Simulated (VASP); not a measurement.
# SrVO3 (Pm-3m) in VASP: single point with r2SCAN

Aim: the single point of SrVO3 with r2SCAN.

All numbers are computed with VASP 6.6.1; they aren't measurements. Logs are shortened: lines on timing, memory, paths and dates and some standing lists are left out, and cuts for length are marked.

### 1 The cell of the first run

The structure is cubic, space group Pm-3m (No. 221). The conventional cell has a = 3.802 Å, b = 3.802 Å, c = 3.802 Å, α = 90.00°, β = 90.00°, γ = 90.00°. Within 3.5 Å of Sr (site symmetry m-3m) lie 12 O at 2.69 Å and 8 V at 3.29 Å. V (site symmetry m-3m) has 6 O at 1.90 Å within 2.5 Å. O (site symmetry 4/mmm) has 2 V at 1.90 Å within 2.5 Å.

### 2 Single point, r2SCAN, collinear spin, ferromagnetic start (10.99 Å³/atom)

POSCAR reads:

```
SrVO3
1.0
    3.8021003776      0.0000000000      0.0000000000
    0.0000000000      3.8021003776      0.0000000000
    0.0000000000      0.0000000000      3.8021003776
Sr V O
1 1 3
Direct
    0.5000000000      0.5000000000      0.5000000000
    0.0000000000      0.0000000000      0.0000000000
    0.5000000000      0.0000000000      0.0000000000
    0.0000000000      0.5000000000      0.0000000000
    0.0000000000      0.0000000000      0.5000000000
```

INCAR.step1 reads:

```
PREC     = Accurate       # precision mode
ENCUT    = 880            # plane-wave cutoff, eV
ISMEAR   = 0              # smearing method
SIGMA    = 0.1            # smearing width, eV
LREAL    = F              # projectors in reciprocal space
LASPH    = T              # aspherical terms in the spheres
NELM     = 200            # most SCF steps
ISPIN    = 2              # spin polarisation
MAGMOM   = 0 0.9 0 0 0    # initial moments
LMAXMIX  = 4              # l up to which the mixer works
NBANDS   = 32             # bands
GGA      = PE             # functional
ALGO     = Normal         # electronic algorithm
EDIFF    = 1E-5           # SCF threshold, eV
LWAVE    = T              # write WAVECAR
LCHARG   = F              # write CHGCAR
GGA_COMPAT= F            
KPAR     = 8
```

INCAR.step2 reads:

```
PREC     = Accurate       # precision mode
ENCUT    = 880            # plane-wave cutoff, eV
EDIFF    = 1E-6           # SCF threshold, eV
ISMEAR   = 0              # smearing method
SIGMA    = 0.1            # smearing width, eV
LREAL    = F              # projectors in reciprocal space
LASPH    = T              # aspherical terms in the spheres
NELM     = 200            # most SCF steps
ALGO     = Normal         # electronic algorithm
ISIF     = 2              # what is computed and relaxed
LWAVE    = F              # write WAVECAR
LCHARG   = T              # write CHGCAR
ISPIN    = 2              # spin polarisation
MAGMOM   = 0 0.9 0 0 0    # initial moments
LORBIT   = 11             # projections on sites
LMAXMIX  = 4              # l up to which the mixer works
METAGGA  = R2SCAN         # meta-GGA
LMIXTAU  = T            
LVHAR    = T            
NBANDS   = 32             # bands
ISTART   = 1            
GGA_COMPAT= F            
KPAR     = 8
```

KPOINTS reads:

```
regular mesh
0
Gamma
  10 10 10
```

Potentials or basis: VASP PAW PBE potentials, release 64 (Sr_sv, V_sv, O).

On the command line:

```sh
> cat potpaw_PBE.64/Sr_sv/POTCAR potpaw_PBE.64/V_sv/POTCAR potpaw_PBE.64/O/POTCAR > POTCAR
> cp INCAR.step1 INCAR
> mpirun -np 8 vasp_std > vasp.out
> cp INCAR.step2 INCAR
> mpirun -np 8 vasp_std > vasp.out
```

OUTCAR:

```text
PREC = Accurate
   ENCUT = 880
   EDIFF = 1E-6
   ISMEAR = 0
   LREAL = F
   LASPH = T
   NELM = 200
   ISIF = 2
   ISPIN = 2
   LORBIT = 11
   METAGGA = R2SCAN
   ISTART = 1

 ion  position               nearest neighbor table
   1  0.500  0.500  0.500-   3 2.69   4 2.69   5 2.69   3 2.69   4 2.69   3 2.69   5 2.69   3 2.69
                             4 2.69   5 2.69   4 2.69   5 2.69   2 3.29   2 3.29   2 3.29   2 3.29
   2  0.000  0.000  0.000-   3 1.90   4 1.90   5 1.90   5 1.90   4 1.90   3 1.90   1 3.29   1 3.29
                             1 3.29   1 3.29   1 3.29   1 3.29   1 3.29   1 3.29
   3  0.500  0.000  0.000-   2 1.90   2 1.90   1 2.69   1 2.69   1 2.69   1 2.69
   4  0.000  0.500  0.000-   2 1.90   2 1.90   1 2.69   1 2.69   1 2.69   1 2.69
   5  0.000  0.000  0.500-   2 1.90   2 1.90   1 2.69   1 2.69   1 2.69   1 2.69

  LATTYP: Found a simple cubic cell.
 ALAT       =     3.8021003776

  Lattice vectors:

 A1 = (   3.8021003776,   0.0000000000,   0.0000000000)
 A2 = (   0.0000000000,   3.8021003776,   0.0000000000)
 A3 = (   0.0000000000,   0.0000000000,   3.8021003776)

Analysis of symmetry for initial positions (statically):
=====================================================================
 Subroutine PRICEL returns:
 Original cell was already a primitive cell.

 Routine SETGRP: Setting up the symmetry group for a
 simple cubic supercell.

 Subroutine GETGRP returns: Found 48 space group operations
 (whereof 48 operations were pure point group operations)
 out of a pool of 48 trial point group operations.

The static configuration has the point symmetry O_h .

Analysis of symmetry for dynamics (positions and initial velocities):
=====================================================================
 Subroutine PRICEL returns:
 Original cell was already a primitive cell.

 Routine SETGRP: Setting up the symmetry group for a
 simple cubic supercell.

 Subroutine GETGRP returns: Found 48 space group operations
 (whereof 48 operations were pure point group operations)
 out of a pool of 48 trial point group operations.

The dynamic configuration has the point symmetry O_h .

Analysis of structural, dynamic, and magnetic symmetry:
=====================================================================
 Subroutine PRICEL returns:
 Original cell was already a primitive cell.

 Routine SETGRP: Setting up the symmetry group for a
 simple cubic supercell.

 Subroutine GETGRP returns: Found 48 space group operations
[... 139 lines left out ...]
   LRPA    =     F    only Hartree local field effects (RPA)
 spin polarized calculation
 Gauss-broadening in eV      SIGMA  =   0.10
  energy-cutoff  :      880.00
  volume of cell :       54.96
 maximum number of plane-waves:      3282
 NGX is ok and might be reduce to    40

 number of electron      41.0000005 magnetization       0.4893194

 Free energy of the ion-electron system (eV)
  ---------------------------------------------------
  ext. energy  EPLUGINS =         0.00000000
  ---------------------------------------------------
  free energy    TOTEN  =       -62.37297804 eV

  energy without entropy =      -62.36789258  energy(sigma->0) =      -62.37043531

 E-fermi :   6.5977     XC(G=0): -12.4517

 val. band max:        6.5764615528   @ k =   0.5000   0.2000   0.2000
 cond. band min:       6.6494525235   @ k =   0.3000   0.3000   0.0000
 fundamental gap:      0.0729909707
 Fermi energy:         6.5976727022

 spin component 1

 k-point     1 :       0.0000    0.0000    0.0000
  band No.  band energies     occupation
      1     -62.3357      1.00000
      2     -35.0516      1.00000
      3     -35.0516      1.00000
      4     -35.0516      1.00000
      5     -29.3059      1.00000
      6     -14.6541      1.00000
[... 829 lines left out ...]
     31      15.0585      0.00000
     32      20.6274      0.00000

 [... further k-points ...]

 spin component 2

 k-point     1 :       0.0000    0.0000    0.0000
  band No.  band energies     occupation
      1     -61.6670      1.00000
      2     -34.3879      1.00000
      3     -34.3879      1.00000
      4     -34.3879      1.00000
      5     -29.3064      1.00000
      6     -14.6579      1.00000
[... 829 lines left out ...]
     31      15.0833      0.00000
     32      20.7391      0.00000

 [... further k-points ...]

------------------------ aborting loop because EDIFF is reached ----------------------------------------

  FORCE on cell =-STRESS in cart. coord.  units (eV):
  Direction    XX          YY          ZZ          XY          YZ          ZX
  --------------------------------------------------------------------------------------
  -------------------------------------------------------------------------------------
  Total        2.0316032      2.0316032      2.0316032      0.0000000     -0.0000000     -0.0000000
  in kB       59.2214084     59.2214084     59.2214084      0.0000000     -0.0000000     -0.0000000
  external PRESSURE =      59.2214084 kB  Pullay stress =       0.0000000 kB

 VOLUME and BASIS-vectors are now :
 -----------------------------------------------------------------------------
  energy-cutoff  :      880.00
  volume of cell :       54.96
      direct lattice vectors                 reciprocal lattice vectors
     3.802100378  0.000000000  0.000000000     0.263012520  0.000000000  0.000000000
     0.000000000  3.802100378  0.000000000     0.000000000  0.263012520  0.000000000
     0.000000000  0.000000000  3.802100378     0.000000000  0.000000000  0.263012520

 POSITION                                       TOTAL-FORCE (eV/Angst)
 -----------------------------------------------------------------------------------
      1.90105      1.90105      1.90105         0.000000      0.000000      0.000000
      0.00000      0.00000      0.00000         0.000000      0.000000      0.000000
      1.90105      0.00000      0.00000         0.000000      0.000000      0.000000
      0.00000      1.90105      0.00000         0.000000      0.000000      0.000000
      0.00000      0.00000      1.90105         0.000000      0.000000      0.000000
 -----------------------------------------------------------------------------------
    total drift:                                0.000000      0.000000     -0.000000

  FREE ENERGIE OF THE ION-ELECTRON SYSTEM (eV)
  ---------------------------------------------------
  free  energy   TOTEN  =       -62.3729780437 eV

  energy  without entropy=      -62.3678925841  energy(sigma->0) =      -62.37043531

 total charge

# of ion       s       p       d       tot
------------------------------------------
    1        2.001   5.901   0.215   8.117
    2        2.289   6.368   2.938  11.594
    3        1.566   3.532   0.000   5.098
    4        1.566   3.532   0.000   5.098
    5        1.566   3.532   0.000   5.098
--------------------------------------------------
tot          8.989  22.865   3.153  35.007

 magnetization (x)

# of ion       s       p       d       tot
------------------------------------------
    1       -0.000  -0.001   0.001   0.000
    2        0.004   0.004   0.483   0.491
    3       -0.000  -0.010   0.000  -0.011
    4       -0.000  -0.010   0.000  -0.011
    5       -0.000  -0.010   0.000  -0.011
--------------------------------------------------
tot          0.003  -0.027   0.484   0.459
```

It took 3.1 min on 8 MPI ranks of Intel Xeon Platinum 8488C (Sapphire Rapids), shared host; peak memory 0.56 GiB.

Results:

| Property | Result |
| --- | --- |
| Free energy | -62.3730 eV |
| Pressure | 5.9 GPa |
| Net moment | 0.49 μB per cell |
| Site moments | Sr +0.00; V +0.49; O -0.01 μB |
| Valence electrons inside the program's atomic spheres | Sr 8.12; V 11.59; O 5.10 |

Caveat: the cell stands under pressure; a moment this small can come from the mesh or the smearing; the PAW data sets were made with another functional, which shifts forces and pressure a little; semilocal functionals often make such compounds metallic where correlation or magnetic order opens a gap, which also shifts bond lengths.
